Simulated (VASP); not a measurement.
Ti4H, 5 atoms in the cell. The cell holds a slab with vacuum, 5 atoms: a = 3.255 Å, b = 3.255 Å, c = 20.179 Å, α = 90.00°, β = 90.00°, γ = 90.00°. 

| Quantity | Value |
| --- | --- |
| Program | VASP 6.6.1 |
| Task | relaxation of the atoms |
| Functional | PBE |
| Potentials or basis | VASP PAW PBE potentials, release 64 (Ti_sv, H) |
| Cutoff | 520 eV |
| k mesh | 8 × 8 × 1 |
| Occupations | gaussian, width 0.1 eV |
| Spin | no spin polarisation |
| Dipole correction | yes |
| Atoms held fixed (from 0) | [0, 1, 2, 3] |
| Further INCAR settings | ALGO = Normal; EDIFF = 1e-07; IBRION = 2; EDIFFG = -0.025; NSW = 36 |
| Atoms held along some axes (from 0) | atom 4 along a and b |

Potentials or basis: VASP PAW PBE potentials, release 64 (Ti_sv, H).

Command:

```bash
$ cat potpaw_PBE.64/Ti_sv/POTCAR potpaw_PBE.64/H/POTCAR > POTCAR
$ mpirun -np 1 vasp_std > vasp.out
```

Hardware: 1 thread of Intel(R) Xeon(R) Platinum 8259CL CPU @ 2.50GHz (Skylake/Cascade Lake), with other jobs on the host.

How long does it take, and how much memory?

It took 7.9 min on 1 thread of Intel(R) Xeon(R) Platinum 8259CL CPU @ 2.50GHz (Skylake/Cascade Lake), on a shared host, peak memory 0.35 GiB. Counts: scf iterations 56, k points 21, ion steps 3.
